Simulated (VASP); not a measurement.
# InP: single point with r2SCAN+rVV10

Crystal: InP.

```
CELL_PARAMETERS angstrom
0.00000 2.95198 2.95198
2.95198 0.00000 2.95198
2.95198 2.95198 0.00000
ATOMIC_POSITIONS crystal
In 0.00000 0.00000 0.00000
P 0.75000 0.75000 0.75000
```

| Item | Value |
| --- | --- |
| Program | VASP 6.6.1 |
| Task | single point |
| Functional | r2SCAN |
| Dispersion | rVV10 |
| Potentials or basis | VASP PAW PBE potentials, release 64 (In_d, P) |
| Cutoff | 550 eV |
| k mesh | 6 × 6 × 6 |
| Occupations | gaussian, width 0.1 eV |
| Spin | no spin polarisation |
| Dipole correction | no |
| Further INCAR settings | ALGO = Normal; EDIFF = 1e-06; NBANDS = 16 |

```yaml
Pressure: -0.7 GPa
Band_gap_on_the_k_mesh: 1.01 eV
```

Levels at points of the mesh, in eV from the valence-band top:
```
           k point  band 6  band 7  band 8  band 9  band 10  band 11  band 12  band 13
(0.00, 0.00, 0.00)  -11.86    0.00    0.00    0.00     1.01     4.42     4.42     4.42
(0.50, 0.00, 0.00)  -10.12   -5.78   -0.98   -0.98     1.78     5.13     5.13     7.41
(0.50, 0.50, 0.00)   -9.46   -5.79   -2.35   -2.35     1.97     2.51     9.68    10.15
```

It took 90 s on 1 thread of Intel Xeon 8481C (shared host), peak memory 0.32 GiB.

Caveat: the PAW data sets were made with another functional, which shifts forces and pressure a little; spin-orbit coupling is left out, which moves the levels of the heavy elements.
